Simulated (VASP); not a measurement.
Wanted: the native input for a VASP 6.6.1 run.

| Item | Value |
| --- | --- |
| Task | single point |
| Functional | PBE |
| Potentials or basis | VASP PAW PBE potentials, release 64 (Cs_sv, Lu, O) |
| Cutoff | 600 eV |
| k mesh | 2 × 2 × 2 |
| Occupations | gaussian, width 0.15 eV |
| Spin | no spin polarisation |
| Dipole correction | no |
| Further INCAR settings | ALGO = Normal; EDIFF = 1e-06; NBANDS = 44 |

The structure of Cs3LuO3 lies in POSCAR:

```
Cs3LuO3
1.0
    3.4950696919      2.0178794288      4.5774464503
   -3.4950696919      2.0178794288      4.5774464503
    0.0000000000     -4.0357588535      4.5774464521
Cs Lu O
3 1 3
Direct
    0.2262995310      0.2262995310      0.2262995310
    0.7737004690      0.7737004690      0.7737004690
    0.0000000000      0.0000000000      0.0000000000
    0.5000000000      0.5000000000      0.5000000000
    0.5000000000      0.5000000000      0.0000000000
    0.0000000000      0.5000000000      0.5000000000
    0.5000000000      0.0000000000      0.5000000000
```

The cell was generated, and may not be a known phase.

The input as run:

INCAR

```
  PREC = Accurate
  ENCUT = 600
  EDIFF = 1E-6
  ISMEAR = 0
  SIGMA = 0.15
  LREAL = F
  LASPH = T
  NELM = 120
  ALGO = Normal
  ISIF = 2
  LWAVE = F
  LCHARG = F
  GGA = PE
  NBANDS = 44
  GGA_COMPAT = F
```

KPOINTS

```
regular mesh
0
Gamma
  2 2 2
```

Potentials or basis: VASP PAW PBE potentials, release 64 (Cs_sv, Lu, O).

The run is started by

```bash
$ cat potpaw_PBE.64/Cs_sv/POTCAR potpaw_PBE.64/Lu/POTCAR potpaw_PBE.64/O/POTCAR > POTCAR
$ mpirun -np 1 vasp_std > vasp.out
```

It gave:

```
Pressure               : 0.2 GPa
Largest force          : 0.145 eV/Å
Band gap on the k mesh : 0.44 eV (least direct gap 0.58 eV)
```

Caveat: the k points lie up to 0.57 Å⁻¹ apart; semilocal functionals underestimate gaps, and a narrow one can read as zero; spin-orbit coupling is left out, which moves the levels of the heavy elements.

It took 72 s on 1 thread of Intel Xeon 8481C, with other jobs on the host, peak memory 0.37 GiB.
